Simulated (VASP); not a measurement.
A run of VASP 6.6.1 is set up as follows.

Contents of INCAR:

```
PREC     = Accurate       # precision mode
ENCUT    = 520            # plane-wave cutoff, eV
EDIFF    = 1E-7           # SCF threshold, eV
ISMEAR   = 0              # smearing method
SIGMA    = 0.1            # smearing width, eV
LREAL    = F              # projectors in reciprocal space
LASPH    = T              # aspherical terms in the spheres
NELM     = 80             # most SCF steps
ALGO     = Normal         # electronic algorithm
ISIF     = 2              # what is computed and relaxed
LWAVE    = F              # write WAVECAR
LCHARG   = F              # write CHGCAR
GGA      = PE             # functional
NBANDS   = 18             # bands
```

KPOINTS

```
regular mesh
0
Gamma
  16 16 8
```

File POSCAR:

```
NaHfO
1.0
    3.0425645546      0.0000000000      0.0000000000
    0.0000000000      3.0425645546      0.0000000000
    0.0000000000      0.0000000000      5.8143369907
Na Hf O
1 1 1
Direct
    0.5000000000      0.5000000000      0.5000000000
    0.5000000000      0.5000000000      0.0000000000
    0.0000000000      0.0000000000      0.5000000000
```

Potentials or basis: VASP PAW PBE potentials, release 64 (Na_pv, Hf_pv, O).

Command:

```sh
$ cat potpaw_PBE.64/Na_pv/POTCAR potpaw_PBE.64/Hf_pv/POTCAR potpaw_PBE.64/O/POTCAR > POTCAR
$ mpirun -np 1 vasp_std > vasp.out
```

Predict the band gap on the k mesh.

zero (an odd number of electrons rules out a gap without spin polarisation).

Estimate the pressure.

0.0 GPa.

Stress tensor (GPa, compression positive):
```
 0.04  0.00  0.00
 0.00  0.04  0.00
 0.00  0.00 -0.08
```

Caveat: spin-orbit coupling is left out, which moves the levels of the heavy elements.

Time and hardware: the PBE single point behind this (3 atoms in its input) needed 2.5 min on one MPI rank of Intel Xeon Platinum 8259CL (Skylake/Cascade Lake). The host was shared with other jobs, which can slow a run.
